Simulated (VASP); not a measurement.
A run of VASP 6.6.1 is set up as follows.

The input POSCAR:

```
C
1.0
    0.0000000000      2.1270000000      3.3480000000
    1.2280000000      0.0000000000      3.3480000000
    1.2280000000      2.1270000000      0.0000000000
C
2
Direct
    0.0770642652      0.7437242652      0.2562757348
    0.8333300000      0.1666700000      0.8333300000
```

INCAR.step1

```
PREC = Accurate
ENCUT = 520
ISMEAR = 0
SIGMA = 0.05
LREAL = False
LASPH = True
NELM = 80
NBANDS = 11
GGA = PE
ALGO = Normal
EDIFF = 1E-4
LWAVE = True
LCHARG = False
```

INCAR.step2

```
PREC = Accurate
ENCUT = 520
EDIFF = 1E-7
ISMEAR = 0
SIGMA = 0.05
LREAL = False
LASPH = True
NELM = 80
ALGO = Normal
ISIF = 2
LWAVE = False
LCHARG = True
METAGGA = R2SCAN
LMIXTAU = True
LELF = True
LVHAR = True
NBANDS = 11
ISTART = 1
```

Contents of KPOINTS:

```
regular mesh
0
Gamma
  14 14 14
```

Potentials or basis: VASP PAW PBE potentials, release 64 (C).

Run with:

```sh
$ cat potpaw_PBE.64/C/POTCAR > POTCAR
$ cp INCAR.step1 INCAR
$ mpirun -np 1 vasp_std > vasp.out
$ cp INCAR.step2 INCAR
$ mpirun -np 1 vasp_std > vasp.out
```

Estimate the pressure.

-13.8 GPa.

What does it give for the largest force?

9.904 eV/Å.

Predict the band gap on the k mesh.

zero (bands 4 and 5 overlap by 0.70 eV).

Forces in eV/Å, atoms in the order of the input:
```
C    0.000  0.233  9.901
C    0.000 -0.233 -9.901
```

Caveat: the cell differs from its parent crystal (atom 1 (C) moved by (+0.000, -0.600) A along [1 1 0] and z); the stress differs along the axes, from -61 to 10 GPa; the PAW data sets were made with another functional, which shifts forces and pressure a little.

Timing: a run of the r2SCAN single point behind this (2 atoms in its input) needed 9.5 min on one MPI rank of Intel Xeon Platinum 8559C (Emerald Rapids). The host was shared, so the time is rough.
